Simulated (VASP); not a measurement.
# SiC (P6_3mc) in VASP: notebook

Runs on SiC. Level: PBE. Tasks: single point.

All numbers are computed with VASP 6.6.1; they aren't measurements. Logs are shortened: lines on timing, memory, paths and dates and some standing lists are left out, and cuts for length are marked.

## (1) The cell of the first run

The structure is hexagonal, space group P6_3mc (No. 186). Conventional cell: a = 3.152 Å, b = 3.152 Å, c = 5.175 Å, α = 90.00°, β = 90.00°, γ = 120.00°. Si (site symmetry 3m) has 4 C at 1.93 to 1.94 Å within 2.6 Å. C (site symmetry 3m) has 4 Si at 1.93 to 1.94 Å within 2.6 Å.

## (2) Single point, PBE (11.13 Å³/atom)

INCAR

```
ALGO = Normal
EDIFF = 1E-6
ENCUT = 600
GGA = PE
GGA_COMPAT = False
ISIF = 2
ISMEAR = 0
LASPH = True
LCHARG = False
LREAL = False
LWAVE = False
NBANDS = 16
NELM = 120
PREC = Accurate
SIGMA = 0.02
```

KPOINTS

```
k-points
0
Gamma
  12 12 6
```

POSCAR

```
SiC
1.0
    3.1521501357      0.0000000000      0.0000000000
   -1.5760750679      2.7298420940      0.0000000000
    0.0000000000      0.0000000000      5.1748485873
Si C
2 2
Direct
    0.3333333333      0.6666666667      0.0045723643
    0.6666666667      0.3333333333      0.5045723643
    0.3333333333      0.6666666667      0.3804276357
    0.6666666667      0.3333333333      0.8804276357
```

Potentials or basis: VASP PAW PBE potentials, release 64 (Si, C).

Run with:

```console
$ cat potpaw_PBE.64/Si/POTCAR potpaw_PBE.64/C/POTCAR > POTCAR
$ mpirun -np 1 vasp_std > vasp.out
```

OUTCAR:

```text
EDIFF = 1E-6
   ENCUT = 600
   GGA = PE
   ISIF = 2
   ISMEAR = 0
   LASPH = True
   LREAL = False
   NELM = 120
   PREC = Accurate

 ion  position               nearest neighbor table
   1  0.333  0.667  0.005-   4 1.93   4 1.93   4 1.93   3 1.94
   2  0.667  0.333  0.505-   3 1.93   3 1.93   3 1.93   4 1.94
   3  0.333  0.667  0.380-   2 1.93   2 1.93   2 1.93   1 1.94
   4  0.667  0.333  0.880-   1 1.93   1 1.93   1 1.93   2 1.94

  LATTYP: Found a hexagonal cell.
 ALAT       =     3.1521501357
 C/A-ratio  =     1.6416884871

  Lattice vectors:

 A1 = (   3.1521501357,   0.0000000000,   0.0000000000)
 A2 = (  -1.5760750679,   2.7298420940,   0.0000000000)
 A3 = (   0.0000000000,   0.0000000000,   5.1748485873)

Analysis of symmetry for initial positions (statically):
=====================================================================
 Subroutine PRICEL returns:
 Original cell was already a primitive cell.

 Routine SETGRP: Setting up the symmetry group for a
 hexagonal supercell.

 Subroutine GETGRP returns: Found 12 space group operations
 (whereof  6 operations were pure point group operations)
 out of a pool of 24 trial point group operations.

The static configuration has the point symmetry C_3v.
 The point group associated with its full space group is C_6v.

Analysis of symmetry for dynamics (positions and initial velocities):
=====================================================================
 Subroutine PRICEL returns:
 Original cell was already a primitive cell.

 Routine SETGRP: Setting up the symmetry group for a
 hexagonal supercell.

 Subroutine GETGRP returns: Found 12 space group operations
 (whereof  6 operations were pure point group operations)
 out of a pool of 24 trial point group operations.

The dynamic configuration has the point symmetry C_3v.
 The point group associated with its full space group is C_6v.

 Subroutine INISYM returns: Found 12 space group operations
 (whereof  6 operations are pure point group operations),
 and found     1 'primitive' translations

----------------------------------------------------------------------------------------

                                     Primitive cell

  volume of cell :      44.5289

  direct lattice vectors                    reciprocal lattice vectors
     3.152150136  0.000000000  0.000000000     0.317243772  0.183160777  0.000000000
    -1.576075068  2.729842094  0.000000000     0.000000000  0.366321555  0.000000000
     0.000000000  0.000000000  5.174848587     0.000000000  0.000000000  0.193242369
[... 92 lines left out ...]
   IBRION =     -1    ionic relax: 0-MD 1-quasi-New 2-CG
   NFREE  =      0    steps in history (QN), initial steepest desc. (CG)
   ISIF   =      2    stress and relaxation
   ISYM   =      2    0-nonsym 1-usesym 2-fastsym
   POTIM  = 0.5000    time-step for ionic-motion
   TEBEG  =    0.0;   TEEND  =   0.0 temperature during run
   PSTRESS=    0.0 pullay stress
   NELECT =      16.0000    total number of electrons
   NUPDOWN=      -1.0000    fix difference up-down
   EMIN   =  10.00;   EMAX   =-10.00  energy-range for DOS
   EFERMI =   0.00;   METHOD = LEGACY
   ISMEAR =     0;   SIGMA  =   0.02  broadening in eV -4-tet -1-fermi 0-gaus
   EFERMI_NEDOS =   21; number of points for ismear=-14 and -15
   IALGO  =     38    algorithm
   IMIX   =      4    mixing-type and parameters
     AMIX     =   0.40;   BMIX     =  1.00
     AMIX_MAG =   1.60;   BMIX_MAG =  1.00
  volume/ion in A,a.u.               =      11.13        75.12
  Fermi-wavevector in a.u.,A,eV,Ry     =   1.163860  2.199377 18.430050  1.354570
  Thomas-Fermi vector in A             =   2.300405
   LORBIT       =      0    0 simple, 1 ext, 2 COOP (PROOUT), +10 PAW based schemes
   GGA     = PE    functional components
   LHFCALC =     F    Hartree Fock is set to
   AEXX    =    0.0000 exact exchange contribution
   IVDW    =     0    specifies the selected vdW correction
   LEPSILON=     F    determine dielectric tensor
   LRPA    =     F    only Hartree local field effects (RPA)
 non-spin polarized calculation
 Gauss-broadening in eV      SIGMA  =   0.02
  energy-cutoff  :      600.00
  volume of cell :       44.53
 maximum number of plane-waves:      1509
 NGX is ok and might be reduce to    28

 number of electron      16.0000000 magnetization

 Free energy of the ion-electron system (eV)
  ---------------------------------------------------
  ext. energy  EPLUGINS =         0.00000000
  ---------------------------------------------------
  free energy    TOTEN  =       -30.02148613 eV

  energy without entropy =      -30.02148613  energy(sigma->0) =      -30.02148613

 E-fermi :   7.5914     XC(G=0): -11.0312

 val. band max:        7.4423389676   @ k =   0.0000   0.0000   0.0000
 cond. band min:       9.8449309643   @ k =   0.3333   0.3333   0.0000
 fundamental gap:      2.4025919967
 Fermi energy:         7.5913648468

 k-point     1 :       0.0000    0.0000    0.0000
  band No.  band energies     occupation
      1      -7.5488      2.00000
      2      -4.2519      2.00000
      3      -0.8431      2.00000
      4       6.1645      2.00000
      5       6.1645      2.00000
      6       7.3348      2.00000
[... 433 lines left out ...]
      3       0.3178      2.00000
      4       2.1032      2.00000
      5       2.7726      2.00000
      6       4.7228      2.00000
[... 8 lines left out ...]
     15      18.0446      0.00000
     16      18.8973      0.00000

 [... further k-points ...]

------------------------ aborting loop because EDIFF is reached ----------------------------------------

  FORCE on cell =-STRESS in cart. coord.  units (eV):
  Direction    XX          YY          ZZ          XY          YZ          ZX
  --------------------------------------------------------------------------------------
  -------------------------------------------------------------------------------------
  Total       -3.1267860     -3.1267860     -3.0975148      0.0000000      0.0000000      0.0000000
  in kB     -112.5036649   -112.5036649   -111.4504716      0.0000000      0.0000000      0.0000000
  external PRESSURE =    -112.1526005 kB  Pullay stress =       0.0000000 kB

 VOLUME and BASIS-vectors are now :
 -----------------------------------------------------------------------------
  energy-cutoff  :      600.00
  volume of cell :       44.53
      direct lattice vectors                 reciprocal lattice vectors
     3.152150136  0.000000000  0.000000000     0.317243772  0.183160777  0.000000000
    -1.576075068  2.729842094  0.000000000     0.000000000  0.366321555  0.000000000
     0.000000000  0.000000000  5.174848587     0.000000000  0.000000000  0.193242369

 POSITION                                       TOTAL-FORCE (eV/Angst)
 -----------------------------------------------------------------------------------
     -0.00000      1.81989      0.02366        -0.000000     -0.000000     -0.006857
      1.57608      0.90995      2.61109         0.000000      0.000000     -0.006857
     -0.00000      1.81989      1.96866         0.000000      0.000000      0.006857
      1.57608      0.90995      4.55608         0.000000     -0.000000      0.006857
 -----------------------------------------------------------------------------------
    total drift:                               -0.000000      0.000000     -0.000082

  FREE ENERGIE OF THE ION-ELECTRON SYSTEM (eV)
  ---------------------------------------------------
  free  energy   TOTEN  =       -30.0214861269 eV

  energy  without entropy=      -30.0214861269  energy(sigma->0) =      -30.02148613
```

OSZICAR:

```text
N       E                     dE             d eps       ncg     rms          rms(c)
DAV:   1     0.288342116648E+02    0.28834E+02   -0.76375E+03  2432   0.996E+02
DAV:   2    -0.304722423053E+02   -0.59306E+02   -0.54179E+02  3440   0.163E+02
DAV:   3    -0.333293414666E+02   -0.28571E+01   -0.28441E+01  3288   0.326E+01
DAV:   4    -0.333527157056E+02   -0.23374E-01   -0.23371E-01  2888   0.362E+00
DAV:   5    -0.333529629305E+02   -0.24722E-03   -0.24722E-03  3240   0.354E-01    0.115E+01
DAV:   6    -0.300675446948E+02    0.32854E+01   -0.61485E+00  3072   0.150E+01    0.503E+00
DAV:   7    -0.300378429063E+02    0.29702E-01   -0.95415E-01  3416   0.563E+00    0.232E+00
DAV:   8    -0.300225047258E+02    0.15338E-01   -0.40561E-02  2704   0.134E+00    0.584E-01
DAV:   9    -0.300210993872E+02    0.14053E-02   -0.71240E-03  3176   0.566E-01    0.127E-01
DAV:  10    -0.300214530382E+02   -0.35365E-03   -0.11258E-03  2888   0.191E-01    0.590E-02
DAV:  11    -0.300214842874E+02   -0.31249E-04   -0.12047E-04  2864   0.758E-02    0.138E-02
DAV:  12    -0.300214854259E+02   -0.11385E-05   -0.83261E-06  3144   0.184E-02    0.415E-03
DAV:  13    -0.300214861269E+02   -0.70102E-06   -0.57317E-07  2184   0.509E-03
   1 F= -.30021486E+02 E0= -.30021486E+02  d E =-.201433E-28
```

Run time: 77 s. Hardware: 1 thread of Intel Xeon 8481C, shared host; peak memory 0.2 GiB.

What came out:

- Free energy: -30.0215 eV
- Pressure: -11.2 GPa
- Largest force: 0.007 eV/Å
- Band gap on the k mesh: 2.40 eV (least direct gap 3.83 eV)

Forces in eV/Å, atoms in the order of the input:
```
Si   0.000  0.000 -0.007
Si   0.000  0.000 -0.007
C    0.000  0.000  0.007
C    0.000  0.000  0.007
```

Stress tensor (GPa, compression positive):
```
-11.25   0.00   0.00
  0.00 -11.25   0.00
  0.00   0.00 -11.15
```

Levels at points of the mesh, in eV from the valence-band top:
| k point | band 4 | band 5 | band 6 | band 7 | band 8 | band 9 | band 10 | band 11 | band 12 | band 13 |
| --- | --- | --- | --- | --- | --- | --- | --- | --- | --- | --- |
| (0.00, 0.00, 0.00) | -1.28 | -1.28 | -0.11 | 0.00 | 0.00 | 4.20 | 5.41 | 6.25 | 6.25 | 7.15 |
| (0.50, 0.00, 0.00) | -6.12 | -5.17 | -3.17 | -3.08 | -1.17 | 2.66 | 4.15 | 6.31 | 6.85 | 9.38 |
| (0.00, 0.00, 0.50) | -4.30 | -0.69 | -0.69 | -0.69 | -0.69 | 5.27 | 5.27 | 6.96 | 6.96 | 6.96 |
| (0.50, 0.00, 0.50) | -7.93 | -2.34 | -2.34 | -2.25 | -2.25 | 3.12 | 3.12 | 4.95 | 4.95 | 9.86 |

Caveat: the cell stands under tension. A k mesh can miss the band edges.

## (3) Single point, PBE (9.87 Å³/atom)

This run uses another cell than the first one, of 9.87 Å³/atom.

INCAR

```
  PREC = Accurate
  ENCUT = 600
  EDIFF = 1E-6
  ISMEAR = 0
  SIGMA = 0.02
  LREAL = F
  LASPH = T
  NELM = 120
  ALGO = Normal
  ISIF = 2
  LWAVE = F
  LCHARG = T
  GGA = PE
  LELF = T
  LVHAR = T
  NBANDS = 16
  GGA_COMPAT = F
```

KPOINTS

```
Automatic mesh
0
Gamma
  12 12 6
```

POSCAR

```
SiC
1.0
    3.0293449647      0.0000000000      0.0000000000
   -1.5146724824      2.6234896962      0.0000000000
    0.0000000000      0.0000000000      4.9686220499
Si C
2 2
Direct
    0.3333333333      0.6666666667      0.0045723669
    0.6666666667      0.3333333333      0.5045723669
    0.3333333333      0.6666666667      0.3804276331
    0.6666666667      0.3333333333      0.8804276331
```

Potentials or basis: VASP PAW PBE potentials, release 64 (Si, C).

Run with:

```console
$ cat potpaw_PBE.64/Si/POTCAR potpaw_PBE.64/C/POTCAR > POTCAR
$ mpirun -np 1 vasp_std > vasp.out
```

OUTCAR:

```text
PREC = Accurate
   ENCUT = 600
   EDIFF = 1E-6
   ISMEAR = 0
   LREAL = F
   LASPH = T
   NELM = 120
   ISIF = 2
   GGA = PE

 ion  position               nearest neighbor table
   1  0.333  0.667  0.005-   4 1.85   4 1.85   4 1.85   3 1.87   2 3.04   2 3.04   2 3.04   2 3.04
                             2 3.04   2 3.04
   2  0.667  0.333  0.505-   3 1.85   3 1.85   3 1.85   4 1.87   1 3.04   1 3.04   1 3.04   1 3.04
                             1 3.04   1 3.04
   3  0.333  0.667  0.380-   2 1.85   2 1.85   2 1.85   1 1.87
   4  0.667  0.333  0.880-   1 1.85   1 1.85   1 1.85   2 1.87

  LATTYP: Found a hexagonal cell.
 ALAT       =     3.0293449647
 C/A-ratio  =     1.6401638334

  Lattice vectors:

 A1 = (   3.0293449647,   0.0000000000,   0.0000000000)
 A2 = (  -1.5146724824,   2.6234896962,   0.0000000000)
 A3 = (   0.0000000000,   0.0000000000,   4.9686220499)

Analysis of symmetry for initial positions (statically):
=====================================================================
 Subroutine PRICEL returns:
 Original cell was already a primitive cell.

 Routine SETGRP: Setting up the symmetry group for a
 hexagonal supercell.

 Subroutine GETGRP returns: Found 12 space group operations
 (whereof  6 operations were pure point group operations)
 out of a pool of 24 trial point group operations.

The static configuration has the point symmetry C_3v.
 The point group associated with its full space group is C_6v.

Analysis of symmetry for dynamics (positions and initial velocities):
=====================================================================
 Subroutine PRICEL returns:
 Original cell was already a primitive cell.

 Routine SETGRP: Setting up the symmetry group for a
 hexagonal supercell.

 Subroutine GETGRP returns: Found 12 space group operations
 (whereof  6 operations were pure point group operations)
[... 126 lines left out ...]
     AMIX     =   0.40;   BMIX     =  1.00
     AMIX_MAG =   1.60;   BMIX_MAG =  1.00
  volume/ion in A,a.u.               =       9.87        66.62
  Fermi-wavevector in a.u.,A,eV,Ry     =   1.211416  2.289245 19.966956  1.467530
  Thomas-Fermi vector in A             =   2.346933
   LORBIT       =      0    0 simple, 1 ext, 2 COOP (PROOUT), +10 PAW based schemes
   GGA     = PE    functional components
   LHFCALC =     F    Hartree Fock is set to
   AEXX    =    0.0000 exact exchange contribution
   IVDW    =     0    specifies the selected vdW correction
   LEPSILON=     F    determine dielectric tensor
   LRPA    =     F    only Hartree local field effects (RPA)
 non-spin polarized calculation
 Gauss-broadening in eV      SIGMA  =   0.02
  energy-cutoff  :      600.00
  volume of cell :       39.49
 maximum number of plane-waves:      1350
   NGX = 13   NGY = 13   NGZ = 19

 number of electron      15.9999998 magnetization

 Free energy of the ion-electron system (eV)
  ---------------------------------------------------
  ext. energy  EPLUGINS =         0.00000000
  ---------------------------------------------------
  free energy    TOTEN  =       -30.00194303 eV

  energy without entropy =      -30.00194303  energy(sigma->0) =      -30.00194303

 E-fermi :   8.8893     XC(G=0): -11.5538

 val. band max:        8.7932735409   @ k =   0.0000   0.0000   0.0000
 cond. band min:      10.9878849280   @ k =   0.3333   0.3333   0.0000
 fundamental gap:      2.1946113871
 Fermi energy:         8.8893480905

 k-point     1 :       0.0000    0.0000    0.0000
  band No.  band energies     occupation
      1      -7.1502      2.00000
      2      -3.4026      2.00000
      3      -0.1722      2.00000
      4       7.4526      2.00000
      5       7.4526      2.00000
      6       8.6846      2.00000
[... 433 lines left out ...]
      3       1.3305      2.00000
      4       2.9645      2.00000
      5       3.9464      2.00000
      6       5.8636      2.00000
[... 8 lines left out ...]
     15      20.5617      0.00000
     16      21.2439      0.00000

 [... further k-points ...]

------------------------ aborting loop because EDIFF is reached ----------------------------------------

  FORCE on cell =-STRESS in cart. coord.  units (eV):
  Direction    XX          YY          ZZ          XY          YZ          ZX
  --------------------------------------------------------------------------------------
  -------------------------------------------------------------------------------------
  Total        3.6213580      3.6213580      3.6191295     -0.0000000      0.0000000      0.0000000
  in kB      146.9325406    146.9325406    146.8421203     -0.0000000      0.0000000      0.0000000
  external PRESSURE =     146.9024005 kB  Pullay stress =       0.0000000 kB

 VOLUME and BASIS-vectors are now :
 -----------------------------------------------------------------------------
  energy-cutoff  :      600.00
  volume of cell :       39.49
      direct lattice vectors                 reciprocal lattice vectors
     3.029344965  0.000000000  0.000000000     0.330104366  0.190585845  0.000000000
    -1.514672482  2.623489696  0.000000000     0.000000000  0.381171690  0.000000000
     0.000000000  0.000000000  4.968622050     0.000000000  0.000000000  0.201263044

 POSITION                                       TOTAL-FORCE (eV/Angst)
 -----------------------------------------------------------------------------------
     -0.00000      1.74899      0.02272        -0.000000      0.000000      0.005330
      1.51467      0.87450      2.50703         0.000000     -0.000000      0.005330
     -0.00000      1.74899      1.89020         0.000000      0.000000     -0.005330
      1.51467      0.87450      4.37451         0.000000      0.000000     -0.005330
 -----------------------------------------------------------------------------------
    total drift:                               -0.000000      0.000000     -0.000226

  FREE ENERGIE OF THE ION-ELECTRON SYSTEM (eV)
  ---------------------------------------------------
  free  energy   TOTEN  =       -30.0019430347 eV

  energy  without entropy=      -30.0019430347  energy(sigma->0) =      -30.00194303
```

OSZICAR:

```text
N       E                     dE             d eps       ncg     rms          rms(c)
DAV:   1     0.304138937619E+02    0.30414E+02   -0.78343E+03  2432   0.101E+03
DAV:   2    -0.313405548482E+02   -0.61754E+02   -0.56196E+02  3512   0.170E+02
DAV:   3    -0.339780886310E+02   -0.26375E+01   -0.26265E+01  3224   0.319E+01
DAV:   4    -0.339965666574E+02   -0.18478E-01   -0.18476E-01  2944   0.329E+00
DAV:   5    -0.339967400356E+02   -0.17338E-03   -0.17337E-03  3232   0.301E-01    0.132E+01
DAV:   6    -0.301229673835E+02    0.38738E+01   -0.67569E+00  3040   0.161E+01    0.602E+00
DAV:   7    -0.300210302539E+02    0.10194E+00   -0.12338E+00  3456   0.655E+00    0.257E+00
DAV:   8    -0.300033059936E+02    0.17724E-01   -0.51918E-02  2792   0.144E+00    0.659E-01
DAV:   9    -0.300016324739E+02    0.16735E-02   -0.77193E-03  3136   0.604E-01    0.118E-01
DAV:  10    -0.300019179651E+02   -0.28549E-03   -0.94610E-04  2992   0.180E-01    0.563E-02
DAV:  11    -0.300019415553E+02   -0.23590E-04   -0.81615E-05  2880   0.656E-02    0.135E-02
DAV:  12    -0.300019425884E+02   -0.10332E-05   -0.57950E-06  3160   0.152E-02    0.376E-03
DAV:  13    -0.300019430347E+02   -0.44626E-06   -0.40249E-07  1912   0.431E-03
   1 F= -.30001943E+02 E0= -.30001943E+02  d E =-.248449E-14
```

stdout:

```text
POSCAR found type information on POSCAR SiC
 POSCAR found :  2 types and       4 ions
 scaLAPACK will be used
 LDA part: xc-table for (Slater+PW92), standard interpolation
 POSCAR, INCAR and KPOINTS ok, starting setup
 FFT: planning ... GRIDC
 FFT: planning ... GRID_SOFT
 FFT: planning ... GRID
 WAVECAR not read
 entering main loop
```

Run time: 32 s. Hardware: 1 thread of Intel Xeon 8481C, shared host; peak memory 0.18 GiB.

Results:

- Free energy: -30.0019 eV
- Pressure: 14.7 GPa
- Largest force: 0.005 eV/Å
- Band gap on the k mesh: 2.19 eV (least direct gap 4.06 eV)

Forces in eV/Å, atoms in the order of the input:
```
Si   0.000  0.000  0.005
Si   0.000  0.000  0.005
C    0.000  0.000 -0.005
C    0.000  0.000 -0.005
```

Caveat: the cell stands under pressure.

(Continued in part 2 of 2.)
